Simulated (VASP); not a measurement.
C, 2 atoms in the cell. The cell holds a slab with vacuum, 2 atoms: a = 2.473 Å, b = 2.473 Å, c = 28.000 Å, α = 90.00°, β = 90.00°, γ = 120.00°. 

* Program: VASP 6.6.1
* Task: single point
* Functional: PBE
* Dispersion: D3(BJ)
* Potentials or basis: VASP PAW PBE potentials, release 64 (C)
* Cutoff: 520 eV
* k mesh: 21 × 21 × 1
* Occupations: gaussian, width 0.1 eV
* Spin: no spin polarisation
* Dipole correction: yes
* Further INCAR settings: ALGO = Normal; EDIFF = 1e-06; NBANDS = 11; NELMDL = -8

Potentials or basis: VASP PAW PBE potentials, release 64 (C).

Run with:

```console
$ cat potpaw_PBE.64/C/POTCAR > POTCAR
$ mpirun -np 1 vasp_std > vasp.out
```

Hardware: 1 thread of Intel(R) Xeon(R) Processor (Emerald Rapids) (shared host).

Estimate the wall time of this run.

Wall time 2.3 min on 1 thread of Intel(R) Xeon(R) Processor (Emerald Rapids), on a shared host, peak memory 0.27 GiB. Counts: scf iterations 23, k points 48.
